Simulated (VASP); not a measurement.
Input of a VASP 6.6.1 run:

File INCAR:

```
SYSTEM = WSeS
PREC = Accurate
ENCUT = 400
EDIFF = 1E-6
ISMEAR = 0
SIGMA = 0.03
LREAL = .FALSE.
LASPH = .TRUE.
NELM = 200
ALGO = Normal
ISIF = 2
LWAVE = .FALSE.
LCHARG = .FALSE.
LNONCOLLINEAR = .TRUE.
MAGMOM = 0 0 0 0 0 0 0 0 0
LORBIT = 11
LSORBIT = .TRUE.
GGA_COMPAT = .FALSE.
LORBMOM = .TRUE.
LMAXMIX = 4
LDIPOL = .TRUE.
IDIPOL = 3
DIPOL = 0.5 0.5 0.499
GGA = PS
NBANDS = 39
NELMDL = -8
```

File KPOINTS:

```
Automatic mesh
0
G
  12 12 1
  0 0 0
```

POSCAR

```
WSeS
1.0
    3.1894747039      0.0000000000      0.0000000000
   -1.5947373520      2.7621661183      0.0000000000
    0.0000000000      0.0000000000     19.2483399628
S W Se
1 1 1
Direct
    0.6666666667      0.3333333333      0.4156202569
    0.3333333333      0.6666666667      0.4955093836
    0.6666666667      0.3333333333      0.5843797431
```

Potentials or basis: VASP PAW PBE potentials, release 64 (S, W_sv, Se).

The run is started by

```sh
$ cat potpaw_PBE.64/S/POTCAR potpaw_PBE.64/W_sv/POTCAR potpaw_PBE.64/Se/POTCAR > POTCAR
$ mpirun -np 1 vasp_ncl > vasp.out
```

(1) What does it give for the largest force?

(2) What does it give for the net moment?

Answers

(1) 0.139 eV/Å.

(2) 0.00 μB per cell.

Caveat: the PAW data sets were made with another functional, which shifts forces and pressure a little.

Timing: the PBEsol single point with spin-orbit coupling behind this (3 atoms in its input) took 14 min of wall time on one MPI rank of virtual AMD Turin. The host was shared with other jobs, which can slow a run.
